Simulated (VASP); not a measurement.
Set up this calculation in VASP 6.6.1, as the native input.

- Task: single point
- Functional: PBEsol
- Potentials or basis: VASP PAW PBE potentials, release 64 (Fe)
- Cutoff: 520 eV
- k mesh: 17 × 17 × 10
- Occupations: fermi-dirac, width 0.08 eV
- Spin: no spin polarisation
- Dipole correction: no
- Further INCAR settings: ALGO = Normal; EDIFF = 1e-07; NBANDS = 15

The structure of Fe lies in POSCAR:

```
Fe
1.0
    2.4422445470      0.0000000000      0.0000000000
   -1.2211222735      2.1150458200      0.0000000000
    0.0000000000      0.0000000000      3.8546984657
Fe
2
Direct
    0.3333333333      0.6666666667      0.2500000000
    0.6666666667      0.3333333333      0.7500000000
```

This cell differs from its parent crystal: volume scaled by 1.01.

One way to write it, as run:

INCAR

```
SYSTEM = Fe
PREC = Accurate ; ENCUT = 520
EDIFF = 1E-7 ; ISMEAR = -1
SIGMA = 0.08 ; LREAL = .False.
LASPH = .True. ; NELM = 60
ALGO = Normal ; ISIF = 2
LWAVE = .False. ; LCHARG = .False.
GGA = PS ; NBANDS = 15
```

KPOINTS

```
Automatic mesh
0
Gamma
  17 17 10
  0 0 0
```

Potentials or basis: VASP PAW PBE potentials, release 64 (Fe).

Launch:

```console
$ cat potpaw_PBE.64/Fe/POTCAR > POTCAR
$ mpirun -np 1 vasp_std > vasp.out
```

It gave:

```json
{
  "Pressure": "-4.7 GPa",
  "Band gap on the k mesh": "zero (band 8 reaches 7.88 eV, above the bottom of band 9 at 5.99 eV)"
}
```

Caveat: the PAW data sets were made with another functional, which shifts forces and pressure a little; the run has no spin polarisation.

Run time: 38 s on 1 thread of AMD EPYC 9R14 (Zen 4) (shared host), peak memory 0.13 GiB.
